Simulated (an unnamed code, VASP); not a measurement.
**CaO: VASP beside the unnamed code**

The input POSCAR:

```
CaO
1.0
    0.0000000000      2.4154682736      2.4154682736
    2.4154682736      0.0000000000      2.4154682736
    2.4154682736      2.4154682736      0.0000000000
Ca O
1 1
Direct
    0.5000000000      0.5000000000      0.5000000000
    0.0000000000      0.0000000000      0.0000000000
```

File INCAR.step1:

```
SYSTEM = CaO
PREC = Accurate
ENCUT = 520
EDIFF = 1E-5
ISMEAR = 0
SIGMA = 0.02
LREAL = .False.
LASPH = .True.
NELM = 100
ALGO = Normal
ISIF = 2
LWAVE = .True.
LCHARG = .False.
GGA = PE
NBANDS = 15
```

Contents of INCAR.step2:

```
SYSTEM = CaO
PREC = Accurate
ENCUT = 520
EDIFF = 1E-6
ISMEAR = 0
SIGMA = 0.02
LREAL = .False.
LASPH = .True.
NELM = 100
ALGO = Normal
ISIF = 2
LWAVE = .False.
LCHARG = .False.
GGA = PE
LHFCALC = .True.
HFSCREEN = 0.2079
PRECFOCK = Normal
ISTART = 1
NBANDS = 15
```

The input KPOINTS:

```
Automatic mesh
0
Gamma
  6 6 6
  0 0 0
```

Input for the unnamed code:

```yaml
crystal:
  lattice:
    - [0.0, 2.4154682736, 2.4154682736]
    - [2.4154682736, 0.0, 2.4154682736]
    - [2.4154682736, 2.4154682736, 0.0]
  atoms:
    - { symbol: Ca, position: [0.5, 0.5, 0.5] }
    - { symbol: O, position: [0.0, 0.0, 0.0] }
basis:
  ecutwfc: 420
kpoints:
  mp_grid: { grid: [6, 6, 6] }
  band_path:
    path:
      - [[0.0, 0.0, 0.0], [0.5, 0.0, 0.5], [0.625, 0.25, 0.625]]
      - [[0.375, 0.375, 0.75], [0.0, 0.0, 0.0], [0.5, 0.5, 0.5], [0.5, 0.25, 0.75], [0.5, 0.0, 0.5]]
    npoints: 4
hamiltonian:
  xc: hse06
scf:
  occupations: { method: gaussian, width: 0.02 }
output:
  forces: true
  stress: true
  eigenvalues: true
  populations: true
  dos: { projected: true, de: 0.02 }
  bader: false
  write_density: true
  write_potential: true
  elf: true
  volumetric_format: npy
```

Alike in both runs: task single point; functional HSE06; k mesh 6 × 6 × 6; occupations gaussian, width 0.02 eV; no spin polarisation.

```csv
,VASP,unnamed code
version,VASP 6.6.1,unnamed code
potentials or method,"VASP PAW PBE potentials, release 64 (Ca_sv, O)","scalar-relativistic, plane waves, PAW"
plane-wave cutoff (eV),520,420
valence electrons in the cell,16,16
```

The unnamed code gave:

```
gap on the k mesh at the Fermi level (eV) : 5.31
least direct gap on the mesh (eV)         : 5.74
pressure (GPa)                            : -2.2
```

Problem. Estimate VASP's values.

Solution. gap on the k mesh at the Fermi level (eV): 5.30; least direct gap on the mesh (eV): 5.72; pressure (GPa): -1.6.

With one functional, cell and mesh, what is left measures potentials, basis and numerics. The unnamed code's warnings: stress exchange threshold loose, stress scf threshold loose.

How long it took:

|  | VASP | unnamed code |
| --- | --- | --- |
| wall time | not given | 100 s |
| run on | 1 core | 1 thread |
| processor | Intel Xeon 6975P-C (Granite Rapids) | Arm Neoverse V1 |
| launch command | `mpirun -np 1 vasp_std > vasp.out` | `dft run input.yaml --threads 1 --pin off --max-ram 2560MiB --backend cpu --events-out ev --progress --plain --runs-dir out` |

Each time is that of a single run on a host shared with other jobs, which can slow it. A run may also have computed things that aren't shown. The unnamed code was a development build. These times show the scale of the cost.
